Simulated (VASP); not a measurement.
A run of VASP 6.6.1:

Contents of INCAR:

```
SYSTEM = CuI
PREC = Accurate
ENCUT = 520
EDIFF = 1E-6
ISMEAR = -1
SIGMA = 0.02
LREAL = .False.
LASPH = .True.
NELM = 60
ALGO = Normal
ISIF = 2
LWAVE = .False.
LCHARG = .False.
GGA = PE
NBANDS = 16
```

Contents of KPOINTS:

```
Automatic mesh
0
Gamma
  8 8 8
  0 0 0
```

The input POSCAR:

```
CuI
1.0
    0.0000000000      2.9517884963      2.9517884963
    2.9517884963      0.0000000000      2.9517884963
    2.9517884963      2.9517884963      0.0000000000
Cu I
1 1
Direct
    0.0000000000      0.0000000000      0.0000000000
    0.2500000000      0.2500000000      0.2500000000
```

Potentials or basis: VASP PAW PBE potentials, release 64 (Cu, I).

Launch:

```sh
$ cat potpaw_PBE.64/Cu/POTCAR potpaw_PBE.64/I/POTCAR > POTCAR
$ mpirun -np 1 vasp_std > vasp.out
```

Hardware: 1 thread of Intel(R) Xeon(R) 6975P-C (Granite Rapids) (shared host).

Question: How long does it take, and how much memory?

Answer: Run time: 8.8 s on 1 thread of Intel(R) Xeon(R) 6975P-C (Granite Rapids), on a shared host, peak memory 0.18 GiB. Counts: scf iterations 14, k points 29.
